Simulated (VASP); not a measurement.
Here is a VASP 6.6.1 calculation.

INCAR

```
SYSTEM = TiO2
ALGO     = Normal         ! electronic algorithm
EDIFF    = 1E-6           ! SCF threshold, eV
ENCUT    = 600            ! plane-wave cutoff, eV
GGA      = PE             ! functional
GGA_COMPAT= .FALSE.      
ISIF     = 2              ! what is computed and relaxed
ISMEAR   = 0              ! smearing method
IVDW     = 12             ! dispersion correction
LASPH    = .TRUE.         ! aspherical terms in the spheres
LCHARG   = .FALSE.        ! write CHGCAR
LREAL    = .FALSE.        ! projectors in reciprocal space
LWAVE    = .FALSE.        ! write WAVECAR
NBANDS   = 60             ! bands
NELM     = 120            ! most SCF steps
PREC     = Accurate       ! precision mode
SIGMA    = 0.05           ! smearing width, eV
```

KPOINTS

```
k-points
0
G
  9 6 3
  0 0 0
```

File POSCAR:

```
TiO2
1.0
    1.4862023626     -2.5741780023      0.0000000000
    1.4862023626     -0.8580593341     -4.8692577686
    9.9080157506      4.2902966706     -2.4346288843
Ti O
4 8
Direct
   -0.1583416667     -0.4750250000      0.9500500000
    0.4666583333     -0.1000250000      0.2000500000
   -0.0750083333     -0.2250250000      0.4500500000
    0.3833250000     -0.3500250000      0.7000500000
    0.8839287469      0.1486812566      0.1001534995
    0.3422620803      0.0236812565      0.3501534995
    0.8005954136     -0.1013187435      0.6001534995
    0.2589287469     -0.2263187435      0.8501534995
    0.5910545864      0.7762687434      0.0499465005
    0.0493879197      0.6512687434      0.2999465005
    0.5077212531      0.5262687434      0.5499465005
   -0.0339454136      0.4012687434      0.7999465005
```

Potentials or basis: VASP PAW PBE potentials, release 64 (Ti_sv, O).

The run is started by

```bash
$ cat potpaw_PBE.64/Ti_sv/POTCAR potpaw_PBE.64/O/POTCAR > POTCAR
$ mpirun -np 1 vasp_std > vasp.out
```

**Question.** What does it give for the pressure?

**Answer.** -2.4 GPa.

**Question.** Estimate the band gap on the k mesh.

**Answer.** 1.48 eV (least direct gap 1.55 eV).

Forces on the atoms (eV/Å):
```
Ti   1.815  1.777 -3.208
Ti  -2.038 -1.185  1.913
Ti  -0.385 -0.226 -0.043
Ti  -0.547 -0.324  0.160
O   -0.597 -0.446 -2.441
O    0.284  0.157 -0.077
O    0.275  0.152 -0.088
O    0.355  0.306  1.751
O    0.479 -0.441  2.214
O    0.091  0.008 -0.264
O    0.135  0.089  0.083
O    0.132  0.133  0.001
```

Caveat: the cell differs from its parent crystal (the part above a cut slid along it); the stress differs along the axes, from -7 to 1 GPa; forces of over 1 eV/Å act on the atoms, so gaps and moduli don't describe the material at rest. A k mesh can miss the band edges.

Cost: the PBE+D3(BJ) single point behind this (12 atoms in its input) took 31 min on one MPI rank of virtual AMD Turin. The host was shared, so the time is rough.
